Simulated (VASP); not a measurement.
A run of VASP 6.6.1:

The input INCAR:

```
SYSTEM = Ga16As15
PREC = Accurate ; ENCUT = 400
EDIFF = 1E-6 ; ISMEAR = -1
SIGMA = 0.01 ; LREAL = Auto
LASPH = .True. ; NELM = 120
ALGO = Normal ; ISIF = 2
LWAVE = .False. ; LCHARG = .False.
GGA = PE ; NBANDS = 162
NELECT = 280.0 ; GGA_COMPAT = .False.
```

KPOINTS

```
Automatic mesh
0
Gamma
  1 1 1
  0.25 0.25 0.25
```

File POSCAR:

```
Ga16As15
1.0
   -5.6649742000      5.6649742000     -5.6649742000
    5.6649742000      5.6649742000      5.6649742000
    5.6649742000     -5.6649742000     -5.6649742000
Ga As
16 15
Direct
    0.0648258816      0.0712773233      0.0695727685
    0.0006847394      0.2476095175      0.7467973341
   -0.0000333888      0.4985156049      0.4978594255
   -0.0043908943      0.7477347273      0.2448682249
    0.2435325253     -0.0009550077      0.7451367228
    0.2416349059      0.2405241246      0.4845793874
    0.2428952361      0.4960217631      0.2427072560
    0.2432916432      0.7478476125     -0.0052876208
    0.4943245431     -0.0039523335      0.4953633336
    0.4986217768      0.2423494223      0.2438354381
    0.4973203837      0.4983272887     -0.0022704052
    0.5056140202      0.7532436683      0.7519079802
    0.7443769074     -0.0007115618      0.2444716861
    0.7465389780      0.2459939389      0.0005602876
    0.7514757365      0.5095136930      0.7524091759
    0.7524847614      0.7547146762      0.5059578189
    0.0033598594     -0.0012451974      0.7677794483
   -0.0040014053      0.2440473945      0.4925855508
   -0.0038567379      0.4946713220      0.2460181284
    0.0016656778      0.7629958855      0.0011710106
    0.2453931672     -0.0054155863      0.4932157972
    0.2471982740      0.4951501226     -0.0040842588
    0.2507111508      0.7481670805      0.7482992706
    0.4923834990     -0.0071268663      0.2457097835
    0.4929795058      0.2451281776     -0.0054013416
    0.4926109819      0.4904448267      0.7394118906
    0.4961272231      0.7387554043      0.4955937809
    0.7649855365     -0.0015584389      0.0029120770
    0.7476526093      0.2417362322      0.7475740810
    0.7447817280      0.4938644394      0.4953459725
    0.7483889746      0.7482676730      0.2485406453
```

Potentials or basis: VASP PAW PBE potentials, release 64 (Ga_d, As).

Command:

```bash
$ cat potpaw_PBE.64/Ga_d/POTCAR potpaw_PBE.64/As/POTCAR > POTCAR
$ mpirun -np 1 vasp_std > vasp.out
```

Hardware: 1 thread of Intel(R) Xeon(R) Processor (Emerald Rapids), on a shared host.

**Question.** How long does it take, and how much memory?

**Answer.** Run time: 4.3 min on 1 thread of Intel(R) Xeon(R) Processor (Emerald Rapids), with other jobs on the host, peak memory 0.56 GiB. Counts: scf iterations 18, k points 1.
